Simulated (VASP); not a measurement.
# InSb (Fm-3m) in VASP: single point with PBE+D3(BJ)

Aim: the single point of InSb with PBE+D3(BJ).

Program: VASP 6.6.1. These are calculated values, not measurements. Logs are shortened: lines on timing, memory, paths and dates and some standing lists are left out, and cuts for length are marked.

### Step 1. The cell of the first run

Symmetry: Fm-3m, No. 225, cubic system. Conventional cell: a = 6.057 Å, b = 6.057 Å, c = 6.057 Å, α = 90.00°, β = 90.00°, γ = 90.00°. Within 4.0 Å of In (site symmetry m-3m) lie 6 Sb at 3.03 Å. Sb (site symmetry m-3m) has 6 In at 3.03 Å within 4.0 Å.

### Step 2. Single point, PBE+D3(BJ)

Contents of INCAR:

```
SYSTEM = InSb
ALGO = Normal
EDIFF = 1E-6
ENCUT = 500
GGA = PE
GGA_COMPAT = .FALSE.
ISIF = 2
ISMEAR = 0
IVDW = 12
LASPH = .TRUE.
LCHARG = .FALSE.
LREAL = .FALSE.
LWAVE = .FALSE.
NBANDS = 16
NELM = 120
PREC = Accurate
SIGMA = 0.1
```

Contents of KPOINTS:

```
k-points
0
G
  12 12 12
  0 0 0
```

Contents of POSCAR:

```
InSb
1.0
    0.0000000000      3.0284671528      3.0284671528
    3.0284671528      0.0000000000      3.0284671528
    3.0284671528      3.0284671528      0.0000000000
In Sb
1 1
Direct
    0.0000000000      0.0000000000      0.0000000000
    0.5000000000      0.5000000000      0.5000000000
```

Potentials or basis: VASP PAW PBE potentials, release 64 (In_d, Sb).

Started as:

```console
> cat potpaw_PBE.64/In_d/POTCAR potpaw_PBE.64/Sb/POTCAR > POTCAR
> mpirun -np 1 vasp_std > vasp.out
```

OUTCAR:

```text
SYSTEM = InSb
   EDIFF = 1E-6
   ENCUT = 500
   GGA = PE
   ISIF = 2
   ISMEAR = 0
   IVDW = 12
   LASPH = .TRUE.
   LREAL = .FALSE.
   NELM = 120
   PREC = Accurate
 IVDW          = 12

 ion  position               nearest neighbor table
   1  0.000  0.000  0.000-   2 3.03   2 3.03   2 3.03   2 3.03   2 3.03   2 3.03
   2  0.500  0.500  0.500-   1 3.03   1 3.03   1 3.03   1 3.03   1 3.03   1 3.03

  LATTYP: Found a face centered cubic cell.
 ALAT       =     6.0569343056

  Lattice vectors:

 A1 = (   0.0000000000,   3.0284671528,   3.0284671528)
 A2 = (   3.0284671528,   0.0000000000,   3.0284671528)
 A3 = (   3.0284671528,   3.0284671528,   0.0000000000)

Analysis of symmetry for initial positions (statically):
=====================================================================
 Subroutine PRICEL returns:
 Original cell was already a primitive cell.

 Routine SETGRP: Setting up the symmetry group for a
 face centered cubic supercell.

 Subroutine GETGRP returns: Found 48 space group operations
 (whereof 48 operations were pure point group operations)
 out of a pool of 48 trial point group operations.

The static configuration has the point symmetry O_h .

Analysis of symmetry for dynamics (positions and initial velocities):
=====================================================================
 Subroutine PRICEL returns:
 Original cell was already a primitive cell.

 Routine SETGRP: Setting up the symmetry group for a
 face centered cubic supercell.

 Subroutine GETGRP returns: Found 48 space group operations
 (whereof 48 operations were pure point group operations)
 out of a pool of 48 trial point group operations.

The dynamic configuration has the point symmetry O_h .

 Subroutine INISYM returns: Found 48 space group operations
 (whereof 48 operations are pure point group operations),
 and found     1 'primitive' translations

----------------------------------------------------------------------------------------

                                     Primitive cell

  volume of cell :      55.5519

  direct lattice vectors                    reciprocal lattice vectors
     0.000000000  3.028467153  3.028467153    -0.165100024  0.165100024  0.165100024
     3.028467153  0.000000000  3.028467153     0.165100024 -0.165100024  0.165100024
     3.028467153  3.028467153  0.000000000     0.165100024  0.165100024 -0.165100024

  length of vectors
     4.282899321  4.282899321  4.282899321     0.285961630  0.285961630  0.285961630

  position of ions in fractional coordinates (direct lattice)
     0.000000000  0.000000000  0.000000000
[... 79 lines left out ...]
   LREAL  =      F    real-space projection
   EDIFFG = 0.1E-04   stopping-criterion for IOM
   NSW    =      0    number of steps for IOM
   IBRION =     -1    ionic relax: 0-MD 1-quasi-New 2-CG
   NFREE  =      0    steps in history (QN), initial steepest desc. (CG)
   ISIF   =      2    stress and relaxation
   ISYM   =      2    0-nonsym 1-usesym 2-fastsym
   POTIM  = 0.5000    time-step for ionic-motion
   TEBEG  =    0.0;   TEEND  =   0.0 temperature during run
   PSTRESS=    0.0 pullay stress
   NELECT =      18.0000    total number of electrons
   NUPDOWN=      -1.0000    fix difference up-down
   EMIN   =  10.00;   EMAX   =-10.00  energy-range for DOS
   EFERMI =   0.00;   METHOD = LEGACY
   ISMEAR =     0;   SIGMA  =   0.10  broadening in eV -4-tet -1-fermi 0-gaus
   EFERMI_NEDOS =   21; number of points for ismear=-14 and -15
   IALGO  =     38    algorithm
   IMIX   =      4    mixing-type and parameters
     AMIX     =   0.40;   BMIX     =  1.00
     AMIX_MAG =   1.60;   BMIX_MAG =  1.00
  volume/ion in A,a.u.               =      27.78       187.44
  Fermi-wavevector in a.u.,A,eV,Ry     =   1.124431  2.124866 17.202458  1.264345
  Thomas-Fermi vector in A             =   2.261103
   LORBIT       =      0    0 simple, 1 ext, 2 COOP (PROOUT), +10 PAW based schemes
   GGA     = PE    functional components
   LHFCALC =     F    Hartree Fock is set to
   AEXX    =    0.0000 exact exchange contribution
   IVDW    =    12    specifies the selected vdW correction
   LEPSILON=     F    determine dielectric tensor
   LRPA    =     F    only Hartree local field effects (RPA)
 non-spin polarized calculation
 Gauss-broadening in eV      SIGMA  =   0.10
  energy-cutoff  :      500.00
  volume of cell :       55.55
 maximum number of plane-waves:      1424
   NGX = 15   NGY = 15   NGZ = 15

 number of electron      17.9999990 magnetization

 Free energy of the ion-electron system (eV)
  ---------------------------------------------------
  ext. energy  EPLUGINS =         0.00000000
  ---------------------------------------------------
  free energy    TOTEN  =        -6.64719437 eV

  energy without entropy =       -6.63895121  energy(sigma->0) =       -6.64307279

 E-fermi :   7.0717     XC(G=0):  -9.9077

 val. band max:        7.0585993475   @ k =   0.3333   0.0833   0.0000
 cond. band min:       7.0891065671   @ k =   0.1667   0.0000   0.0000
 fundamental gap:      0.0305072196
 Fermi energy:         7.0717021944

 k-point     1 :       0.0000    0.0000    0.0000
  band No.  band energies     occupation
      1      -7.3599      2.00000
      2      -7.3599      2.00000
      3      -7.3280      2.00000
      4      -7.3280      2.00000
      5      -7.3280      2.00000
      6      -4.0884      2.00000
[... 433 lines left out ...]
      3      -7.3242      2.00000
      4      -7.3031      2.00000
      5      -7.2947      2.00000
      6      -1.9746      2.00000
[... 8 lines left out ...]
     15      16.4587      0.00000
     16      16.4829      0.00000

 [... further k-points ...]

------------------------ aborting loop because EDIFF is reached ----------------------------------------

 Edisp (eV)   -0.82547

 E8    (eV) :    -0.3984

  FORCE on cell =-STRESS in cart. coord.  units (eV):
  Direction    XX          YY          ZZ          XY          YZ          ZX
  --------------------------------------------------------------------------------------
  -------------------------------------------------------------------------------------
  Total      -0.01009    -0.01009    -0.01009     0.00000     0.00000     0.00000
  in kB      -0.29103    -0.29103    -0.29103     0.00000     0.00000     0.00000
  external pressure =       -0.29 kB  Pullay stress =        0.00 kB

 VOLUME and BASIS-vectors are now :
 -----------------------------------------------------------------------------
  energy-cutoff  :      500.00
  volume of cell :       55.55
      direct lattice vectors                 reciprocal lattice vectors
     0.000000000  3.028467153  3.028467153    -0.165100024  0.165100024  0.165100024
     3.028467153  0.000000000  3.028467153     0.165100024 -0.165100024  0.165100024
     3.028467153  3.028467153  0.000000000     0.165100024  0.165100024 -0.165100024

 POSITION                                       TOTAL-FORCE (eV/Angst)
 -----------------------------------------------------------------------------------
      0.00000      0.00000      0.00000         0.000000      0.000000     -0.000000
      3.02847      3.02847      3.02847        -0.000000     -0.000000      0.000000
 -----------------------------------------------------------------------------------
    total drift:                                0.000000     -0.000000     -0.000000

  FREE ENERGIE OF THE ION-ELECTRON SYSTEM (eV)
  ---------------------------------------------------
  free  energy   TOTEN  =        -7.4726625223 eV

  energy  without entropy=       -7.4644193594  energy(sigma->0) =       -7.46854094
```

Run time: 18 s. Hardware: 1 thread of Intel Xeon 6975P-C (Granite Rapids), shared host; peak memory 0.22 GiB.

What came out:

| Quantity | Value |
| --- | --- |
| Free energy | -7.4727 eV |
| Pressure | 0.0 GPa |
| Band gap on the k mesh | zero (bands 9 and 10 overlap by 2.84 eV) |
| Dispersion energy per atom | -0.413 eV |

Caveat: spin-orbit coupling is left out, which moves the levels of the heavy elements.

The gap in the log of VASP goes by the Fermi energy; the results here count the filled bands.